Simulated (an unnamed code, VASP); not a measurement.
**One calculation of Si3Sn2, two programs**

File INCAR:

```
SYSTEM = Si3Sn2
PREC = Accurate
ENCUT = 500
EDIFF = 1E-7
ISMEAR = 0
SIGMA = 0.1
LREAL = .False.
LASPH = .True.
NELM = 120
ALGO = Normal
ISIF = 3
LWAVE = .False.
LCHARG = .False.
GGA = PE
IBRION = 2
NSW = 100
EDIFFG = -0.01
GGA_COMPAT = .False.
NELMIN = 4
```

The input KPOINTS:

```
regular mesh
0
Gamma
  6 6 6
  0 0 0
```

File POSCAR:

```
Si3Sn2
1.0
   -3.7528352409      3.7528352409      3.7528352409
    3.7528352409     -3.7528352409      3.7528352409
    3.7528352409      3.7528352409     -3.7528352409
Si Sn
6 4
Direct
    0.5000000000      0.2500000000      0.7500000000
    0.5000000000      0.7500000000      0.2500000000
    0.7500000000      0.5000000000      0.2500000000
    0.2500000000      0.5000000000      0.7500000000
    0.2500000000      0.7500000000      0.5000000000
    0.7500000000      0.2500000000      0.5000000000
    0.6978222575      0.6978222575      0.6978222575
    0.0000000000      0.0000000000      0.3021777425
    0.0000000000      0.3021777425      0.0000000000
    0.3021777425      0.0000000000      0.0000000000
```

Input for the unnamed code:

```yaml
crystal:
  lattice:
    - [-3.7528352409, 3.7528352409, 3.7528352409]
    - [3.7528352409, -3.7528352409, 3.7528352409]
    - [3.7528352409, 3.7528352409, -3.7528352409]
  atoms:
    - { symbol: Si, position: [0.5, 0.25, 0.75] }
    - { symbol: Si, position: [0.5, 0.75, 0.25] }
    - { symbol: Si, position: [0.75, 0.5, 0.25] }
    - { symbol: Si, position: [0.25, 0.5, 0.75] }
    - { symbol: Si, position: [0.25, 0.75, 0.5] }
    - { symbol: Si, position: [0.75, 0.25, 0.5] }
    - { symbol: Sn, position: [0.6978222575, 0.6978222575, 0.6978222575] }
    - { symbol: Sn, position: [0.0, 0.0, 0.3021777425] }
    - { symbol: Sn, position: [0.0, 0.3021777425, 0.0] }
    - { symbol: Sn, position: [0.3021777425, 0.0, 0.0] }
basis:
  ecutwfc: 420
kpoints:
  mp_grid: { grid: [6, 6, 6] }
hamiltonian:
  xc: pbe
scf:
  occupations: { method: gaussian, width: 0.1 }
output:
  forces: true
  stress: true
  eigenvalues: true
relax:
  adjacent_minimum: "off"
  f_tol: 0.01
  max_steps: 80
  cell: { stress_tol: 0.05 }
```

Alike in both runs: task relaxation of cell and atoms; functional PBE; k mesh 6 × 6 × 6; occupations gaussian, width 0.1 eV; no spin polarisation.

|  | VASP | unnamed code |
| --- | --- | --- |
| version | VASP 6.6.1 | unnamed code |
| potentials or method | VASP PAW PBE potentials, release 64 (Si, Sn_d) | scalar-relativistic, plane waves, PAW |
| plane-wave cutoff (eV) | 500 | 420 |
| valence electrons in the cell | 80 | 80 |

The unnamed code gave:

* gap on the k mesh at the Fermi level, each at its own relaxed structure (eV): none
* relaxed volume (Å³/atom): 21.10
* relaxed length of the cell vector where the two differ most in proportion (Å): 6.495

Task: What did VASP give for the same quantities?

Result: gap on the k mesh at the Fermi level, each at its own relaxed structure (eV): none; relaxed volume (Å³/atom): 21.11; relaxed length of the cell vector where the two differ most in proportion (Å): 6.496.

A gap of «none» marks a metal or a gap that the smearing closes.

Cost of the runs:

|  | unnamed code | VASP |
| --- | --- | --- |
| wall time | 148 s | not given |
| run on | 1 thread | 1 core |
| processor | Arm Neoverse N1 | virtual AMD Turin |
| launch command | `dft run input.yaml --threads 1 --pin off --max-ram 2560MiB --backend cpu --events-out ev --progress --plain --runs-dir out` | `mpirun -np 1 vasp_std > vasp.out` |

Each time is that of a single run on a shared host, so it is rough. The unnamed code's time covers its whole relaxation, of 5 steps. The unnamed code was a development build.
